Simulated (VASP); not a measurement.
Runs of VASP 6.6.1 on InAs. The structure is cubic, space group F-43m (No. 216). Conventional cell: a = 6.109 Å, b = 6.109 Å, c = 6.109 Å, α = 90.00°, β = 90.00°, γ = 90.00°. Within 3.5 Å of In (site symmetry -43m) lie 4 As at 2.65 Å. Within 3.5 Å of As (site symmetry -43m) lie 4 In at 2.65 Å. 

| level | spin | k mesh | cutoff (eV) | smearing | grid for exact exchange (PRECFOCK) | share of exact exchange | screening parameter | gap on the mesh (eV) | pressure (GPa) |
| --- | --- | --- | --- | --- | --- | --- | --- | --- | --- |
| PBE-based global hybrid with 35 % exact exchange | off | 4 × 4 × 4 | 520 | fermi-dirac 0.02 eV | Normal | 0.35 | - | 1.70 | -1.2 |
| PBE-based screened hybrid with 75 % exact exchange | off | 4 × 4 × 4 | 520 | fermi-dirac 0.02 eV | Normal | 0.75 | 0.3 1/Å | (c) | -3.3 |
| PBE | off | 6 × 6 × 6 | 500 | fermi-dirac 0.02 eV | - | - | - | none | 2.1 |
| PBE | off | 6 × 6 × 6 | 520 | fermi-dirac 0.02 eV | - | - | - | none | 2.1 |
| PBE | collinear, zero start | 6 × 6 × 6 | 500 | fermi-dirac 0.02 eV | - | - | - | none | 2.1 |
| HSE06 | off | 4 × 4 × 4 | 520 | fermi-dirac 0.2 eV | Normal | 0.25 | 0.2079 1/Å | 0.35 | 0.2 |
| HSE06 | off | 4 × 4 × 4 | 520 | fermi-dirac 0.02 eV | Normal | 0.25 | 0.2079 1/Å | (a) | (b) |

Alike in all rows: task single point; potentials or basis VASP PAW PBE potentials, release 64 (In_d, As); cell as given.

Estimate the missing entries.

(a) 0.40; (b) -0.1; (c) 1.72.

Caveats: some runs use coarse meshes; spin-orbit coupling is left out, which moves the levels of the heavy elements; the PAW data sets were made with another functional, which shifts forces and pressure a little (at least some runs); semilocal functionals underestimate gaps, and a narrow one can read as zero (at least some runs).

A k mesh can miss the band edges, and the runs leave out spin-orbit coupling on As, In.

A gap of «none» marks levels without a gap at the run's occupations.

Time and hardware: 7 timed runs behind this (inputs of 2 atoms) needed 8.2 s to 14 min of wall time each (median 8.3 min), on one MPI rank of various Intel Xeon processors. For example: PBE single point (3 runs), 8.2 to 57 s each; HSE06 single point (2 runs), 8.3 to 10 min each. Launch command: `mpirun -np 1 vasp_std > vasp.out`. This isn't a like-for-like benchmark. The hosts were shared, so the times are rough.
